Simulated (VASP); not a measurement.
# MnIn7As8 (a cell with a defect) in VASP: single point with PBE

Aim: the single point of MnIn7As8 (a cell with a defect) with PBE.

Program: VASP 6.6.1. These are calculated values, not measurements. Logs are shortened: lines on timing, memory, paths and dates and some standing lists are left out, and cuts for length are marked.

## Step 1: The cell of the first run

The cell holds a defect, 16 atoms: a = 8.567 Å, b = 8.567 Å, c = 8.567 Å, α = 60.00°, β = 60.00°, γ = 60.00°.

## Step 2: Single point, PBE

The input, INCAR:

```
PREC = Accurate
ENCUT = 520
EDIFF = 1E-6
ISMEAR = -1
SIGMA = 0.02
LREAL = Auto
LASPH = True
NELM = 60
ALGO = Normal
ISIF = 2
LWAVE = False
LCHARG = True
GGA = PE
LELF = True
LVHAR = True
NBANDS = 86
```

The input, KPOINTS:

```
regular mesh
0
Gamma
  2 2 2
```

The input, POSCAR:

```
MnIn7As8
1.0
    0.0000000000      6.0580000000      6.0580000000
    6.0580000000      0.0000000000      6.0580000000
    6.0580000000      6.0580000000      0.0000000000
As In Mn
8 7 1
Direct
    0.3637882900      0.3728629900      0.3772378200
    0.3783733900      0.3814321900      0.8632141500
    0.3745634000      0.8674878200      0.3767259200
    0.3804815000      0.8723502200      0.8781928100
    0.8702597200      0.3828158400      0.3717652900
    0.8747866400      0.3707797800      0.8731459600
    0.8685182200      0.8769618600      0.3809711200
    0.8641047000      0.8794391700      0.8779602100
    0.9878326100      0.0081248400      0.9939113200
    0.9993366000      0.9984084200      0.4984479000
    0.9946676300      0.5035356700      0.9993175100
    0.9944066900      0.5021204900      0.5035887500
    0.4979892700      0.0034810700      0.9897081300
    0.4949920700      0.9956760400      0.5049658500
    0.5024390400      0.4988552800      0.4988685200
    0.5031331700      0.4991482300      0.0014780000
```

Potentials or basis: VASP PAW PBE potentials, release 64 (As, In_d, Mn_pv).

Started as:

```sh
$ cat potpaw_PBE.64/As/POTCAR potpaw_PBE.64/In_d/POTCAR potpaw_PBE.64/Mn_pv/POTCAR > POTCAR
$ mpirun -np 1 vasp_std > vasp.out
```

OUTCAR:

```text
PREC = Accurate
   ENCUT = 520
   EDIFF = 1E-6
   ISMEAR = -1
   LREAL = Auto
   LASPH = True
   NELM = 60
   ISIF = 2
   GGA = PE

 ion  position               nearest neighbor table
   1  0.364  0.373  0.377-  12 2.58  16 2.63  14 2.64  15 2.70
   2  0.378  0.381  0.863-  15 2.55  13 2.64  16 2.66  11 2.68
   3  0.375  0.867  0.377-  15 2.58  10 2.63  14 2.64  13 2.71
   4  0.380  0.872  0.878-  13 2.52  16 2.61  14 2.61   9 2.75
   5  0.870  0.383  0.372-  15 2.57  11 2.61  12 2.63  10 2.69
   6  0.875  0.371  0.873-   9 2.54  12 2.59  16 2.60  11 2.65
[... 8 lines left out ...]
  15  0.502  0.499  0.499-   2 2.55   5 2.57   3 2.58   1 2.70
  16  0.503  0.499  0.001-   6 2.60   4 2.61   1 2.63   2 2.66

  LATTYP: Found a face centered cubic cell.
 ALAT       =    12.1160000000

  Lattice vectors:

 A1 = (   0.0000000000,   6.0580000000,   6.0580000000)
 A2 = (   6.0580000000,   0.0000000000,   6.0580000000)
 A3 = (   6.0580000000,   6.0580000000,   0.0000000000)

Analysis of symmetry for initial positions (statically):
=====================================================================
 Subroutine PRICEL returns:
 Original cell was already a primitive cell.

 Routine SETGRP: Setting up the symmetry group for a
 face centered cubic supercell.

 Subroutine GETGRP returns: Found  1 space group operations
 (whereof  1 operations were pure point group operations)
 out of a pool of 48 trial point group operations.

The static configuration has the point symmetry C_1 .

Analysis of symmetry for dynamics (positions and initial velocities):
=====================================================================
 Subroutine PRICEL returns:
 Original cell was already a primitive cell.

 Routine SETGRP: Setting up the symmetry group for a
 face centered cubic supercell.

 Subroutine GETGRP returns: Found  1 space group operations
 (whereof  1 operations were pure point group operations)
 out of a pool of 48 trial point group operations.

The dynamic configuration has the point symmetry C_1 .

 Subroutine INISYM returns: Found  1 space group operations
 (whereof  1 operations are pure point group operations),
 and found     1 'primitive' translations

----------------------------------------------------------------------------------------

                                     Primitive cell

  volume of cell :     444.6495

  direct lattice vectors                    reciprocal lattice vectors
     0.000000000  6.058000000  6.058000000    -0.082535490  0.082535490  0.082535490
     6.058000000  0.000000000  6.058000000     0.082535490 -0.082535490  0.082535490
     6.058000000  6.058000000  0.000000000     0.082535490  0.082535490 -0.082535490

  length of vectors
     8.567305761  8.567305761  8.567305761     0.142955663  0.142955663  0.142955663

  position of ions in fractional coordinates (direct lattice)
     0.363788290  0.372862990  0.377237820
     0.378373390  0.381432190  0.863214150
     0.374563400  0.867487820  0.376725920
     0.380481500  0.872350220  0.878192810
     0.870259720  0.382815840  0.371765290
     0.874786640  0.370779780  0.873145960
[... 8 lines left out ...]
     0.502439040  0.498855280  0.498868520
     0.503133170  0.499148230  0.001478000

  ion indices of the primitive-cell ions
   primitive index   ion index
                 1           1
                 2           2
                 3           3
                 4           4
                 5           5
                 6           6
[... 8 lines left out ...]
                15          15
                16          16

----------------------------------------------------------------------------------------

 KPOINTS: regular mesh

Automatic generation of k-mesh.
 Grid dimensions read from file:
 generate k-points for:    2    2    2

 Generating k-lattice:

  Cartesian coordinates                     Fractional coordinates (reciprocal lattice)
    -0.041267745  0.041267745  0.041267745     0.500000000  0.000000000  0.000000000
     0.041267745 -0.041267745  0.041267745     0.000000000  0.500000000  0.000000000
     0.041267745  0.041267745 -0.041267745     0.000000000  0.000000000  0.500000000

  Length of vectors
     0.071477831  0.071477831  0.071477831

  Shift w.r.t. Gamma in fractional coordinates (k-lattice)
     0.000000000  0.000000000  0.000000000

 Subroutine IBZKPT returns following result:
 ===========================================

 Found      8 irreducible k-points:

 Following reciprocal coordinates:
            Coordinates               Weight
  0.000000  0.000000  0.000000      1.000000
  0.500000  0.000000  0.000000      1.000000
  0.000000  0.500000  0.000000      1.000000
  0.000000  0.000000  0.500000      1.000000
  0.500000  0.500000  0.500000      1.000000
  0.500000  0.500000  0.000000      1.000000
  0.000000  0.500000  0.500000      1.000000
  0.500000  0.000000  0.500000      1.000000
   k-points           NKPTS =      8   k-points in BZ     NKDIM =      8   number of bands    NBANDS=     86
   number of dos      NEDOS =    301   number of ions     NIONS =     16
   total plane-waves  NPLWV = 262144
   dimension x,y,z NGX =    64 NGY =   64 NGZ =   64
   dimension x,y,z NGXF=   128 NGYF=  128 NGZF=  128
   ions per type =               8   7   1
   NGX,Y,Z   is equivalent  to a cutoff of  12.42, 12.42, 12.42 a.u.
   NGXF,Y,Z  is equivalent  to a cutoff of  24.84, 24.84, 24.84 a.u.
 SYSTEM =  unknown system
   PREC   = accura    normal or accurate (medium, high low for compatibility)
   ISTART =      0    job   : 0-new  1-cont  2-samecut
   ICHARG =      2    charge: 1-file 2-atom 10-const
   ISPIN  =      1    spin polarized calculation?
   LNONCOLLINEAR =      F non collinear calculations
   LSORBIT =      F    spin-orbit coupling
   LASPH  =      T    aspherical Exc in radial PAW
   ENCUT  =  520.0 eV  38.22 Ry    6.18 a.u.  15.93 15.93 15.93*2*pi/ulx,y,z
   NELM   =     60;   NELMIN=  2; NELMDL= -5     # of ELM steps
   EDIFF  = 0.1E-05   stopping-criterion for ELM
   LREAL  =      T    real-space projection
   EDIFFG = 0.1E-04   stopping-criterion for IOM
   NSW    =      0    number of steps for IOM
[... 5 lines left out ...]
   TEBEG  =    0.0;   TEEND  =   0.0 temperature during run
   PSTRESS=    0.0 pullay stress
   NELECT =     144.0000    total number of electrons
   NUPDOWN=      -1.0000    fix difference up-down
   EMIN   =  10.00;   EMAX   =-10.00  energy-range for DOS
   EFERMI =   0.00;   METHOD = LEGACY
   ISMEAR =    -1;   SIGMA  =   0.02  broadening in eV -4-tet -1-fermi 0-gaus
   EFERMI_NEDOS =   21; number of points for ismear=-14 and -15
   IALGO  =     38    algorithm
   IMIX   =      4    mixing-type and parameters
     AMIX     =   0.40;   BMIX     =  1.00
     AMIX_MAG =   1.60;   BMIX_MAG =  1.00
  volume/ion in A,a.u.               =      27.79       187.54
  Fermi-wavevector in a.u.,A,eV,Ry     =   1.124233  2.124493 17.196406  1.263900
  Thomas-Fermi vector in A             =   2.260904
   LORBIT       =      0    0 simple, 1 ext, 2 COOP (PROOUT), +10 PAW based schemes
   GGA     = PE    functional components
   LHFCALC =     F    Hartree Fock is set to
   AEXX    =    0.0000 exact exchange contribution
   IVDW    =     0    specifies the selected vdW correction
   LEPSILON=     F    determine dielectric tensor
   LRPA    =     F    only Hartree local field effects (RPA)
 non-spin polarized calculation
  energy-cutoff  :      520.00
  volume of cell :      444.65
 maximum number of plane-waves:     12039
 NGX is ok and might be reduce to    64
   NGX = 31   NGY = 31   NGZ = 31

 number of electron     144.0000010 magnetization

 Free energy of the ion-electron system (eV)
  ---------------------------------------------------
  ext. energy  EPLUGINS =         0.00000000
  ---------------------------------------------------
  free energy    TOTEN  =       -63.65484870 eV

  energy without entropy =      -63.62608158  energy(sigma->0) =      -63.64046514

 E-fermi :   4.1790     XC(G=0):  -9.0104

 val. band max:        4.1598800699   @ k =   0.0000   0.0000   0.0000
 cond. band min:       4.1795061067   @ k =   0.0000   0.0000   0.5000
 fundamental gap:      0.0196260369
 Fermi energy:         4.1790129385

 k-point     1 :       0.0000    0.0000    0.0000
  band No.  band energies     occupation
      1     -43.4826      2.00000
      2     -43.4681      2.00000
      3     -43.4526      2.00000
      4     -10.4394      2.00000
      5     -10.4220      2.00000
      6     -10.4002      2.00000
[... 76 lines left out ...]
     83       6.1236      0.00000
     84       6.4909      0.00000

 k-point     2 :       0.5000    0.0000    0.0000
  band No.  band energies     occupation
      1     -43.4826      2.00000
      2     -43.4681      2.00000
      3     -43.4526      2.00000
      4     -10.4369      2.00000
      5     -10.3994      2.00000
      6     -10.3798      2.00000
[... 511 lines left out ...]
     83       7.8151      0.00000
     84       8.5066      0.00000

 k-point     8 :       0.5000    0.0000    0.5000
  band No.  band energies     occupation
      1     -43.4826      2.00000
      2     -43.4681      2.00000
      3     -43.4526      2.00000
      4     -10.4305      2.00000
      5     -10.3883      2.00000
      6     -10.3825      2.00000
[... 76 lines left out ...]
     83       7.8820      0.00000
     84       8.3208      0.00000
 [bands above 84 left out]

------------------------ aborting loop because EDIFF is reached ----------------------------------------

  FORCE on cell =-STRESS in cart. coord.  units (eV):
  Direction    XX          YY          ZZ          XY          YZ          ZX
  --------------------------------------------------------------------------------------
  -------------------------------------------------------------------------------------
  Total        5.1832170      5.0187594      5.3375626      0.0737296      0.3043794      0.6163662
  in kB       18.6763571     18.0837776     19.2325010      0.2656654      1.0967510      2.2209131
  external PRESSURE =      18.6642119 kB  Pullay stress =       0.0000000 kB

 VOLUME and BASIS-vectors are now :
 -----------------------------------------------------------------------------
  energy-cutoff  :      520.00
  volume of cell :      444.65
      direct lattice vectors                 reciprocal lattice vectors
     0.000000000  6.058000000  6.058000000    -0.082535490  0.082535490  0.082535490
     6.058000000  0.000000000  6.058000000     0.082535490 -0.082535490  0.082535490
     6.058000000  6.058000000  0.000000000     0.082535490  0.082535490 -0.082535490

 POSITION                                       TOTAL-FORCE (eV/Angst)
 -----------------------------------------------------------------------------------
      4.54411      4.48914      4.46263        -1.069143     -0.548251      1.493265
      7.54007      7.52154      4.60290         1.535917      1.346179      0.414806
      7.53745      4.55131      7.52435         0.092285     -0.421443      0.464848
     10.60479      7.62505      7.58965        -1.141366      0.299669     -1.897865
      4.57125      7.52419      7.59113        -0.390450      0.445398     -0.092839
      7.53570     10.58898      7.54564         1.650388     -1.106547     -0.720744
[... 8 lines left out ...]
      6.04421      6.06592      6.06584        -0.456042     -0.541448     -0.110348
      3.03279      3.05693      6.07182        -0.048383     -0.183870     -0.136893
 -----------------------------------------------------------------------------------
    total drift:                                0.009407     -0.011704     -0.030004

  FREE ENERGIE OF THE ION-ELECTRON SYSTEM (eV)
  ---------------------------------------------------
  free  energy   TOTEN  =       -63.6548487016 eV

  energy  without entropy=      -63.6260815847  energy(sigma->0) =      -63.64046514
```

Run time: 11 min. Hardware: 1 thread of Intel Xeon Platinum 8259CL at 2.50GHz (Skylake/Cascade Lake), shared host; peak memory 0.65 GiB.

What came out:

* Free energy: -63.6548 eV
* Pressure: 1.9 GPa
* Largest force: 2.235 eV/Å
* Band gap on the k mesh: zero (bands 72 and 73 overlap by 0.04 eV)

Forces in eV/Å, atoms in the order of the input:
```
As  -1.069 -0.548  1.493
As   1.536  1.346  0.415
As   0.092 -0.421  0.465
As  -1.141  0.300 -1.898
As  -0.390  0.445 -0.093
As   1.650 -1.107 -0.721
As  -0.422 -0.373  0.164
As  -0.554  0.072  0.226
In  -0.190  1.078 -0.323
In   0.342  0.031  0.231
In  -0.097  0.056  0.187
In  -0.008 -0.482  0.053
In   0.954  0.487  0.021
In  -0.199 -0.159  0.026
In  -0.456 -0.541 -0.110
Mn  -0.048 -0.184 -0.137
```

Stress tensor (GPa, compression positive):
```
1.87 0.03 0.22
0.03 1.81 0.11
0.22 0.11 1.92
```

Levels at points of the mesh, in eV from the Fermi level:
```tsv
k point	band 69	band 70	band 71	band 72	band 73	band 74	band 75	band 76
(0.00, 0.00, 0.00)	-0.31	-0.25	-0.19	-0.17	-0.02	0.86	0.91	0.94
(0.50, 0.00, 0.00)	-0.61	-0.54	-0.10	-0.08	0.02	0.79	0.80	1.24
(0.00, 0.50, 0.00)	-0.63	-0.47	-0.08	-0.07	0.01	0.75	0.81	1.29
(0.00, 0.00, 0.50)	-0.56	-0.51	-0.09	-0.08	0.00	0.76	0.80	1.28
(0.50, 0.50, 0.50)	-0.58	-0.52	-0.09	-0.08	0.02	0.79	0.81	1.27
(0.50, 0.50, 0.00)	-1.05	-1.02	-0.24	0.01	0.10	0.53	0.59	2.33
(0.00, 0.50, 0.50)	-1.04	-1.02	-0.25	0.01	0.09	0.53	0.58	2.31
(0.50, 0.00, 0.50)	-1.04	-0.95	-0.22	0.02	0.11	0.54	0.57	2.33
```

Caveat: the k points lie up to 0.45 Å⁻¹ apart; spin-orbit coupling is left out, which moves the levels of the heavy elements; the run has no spin polarisation. Spin polarisation is off, so any magnetic state and its effect on volume and gap are missing.
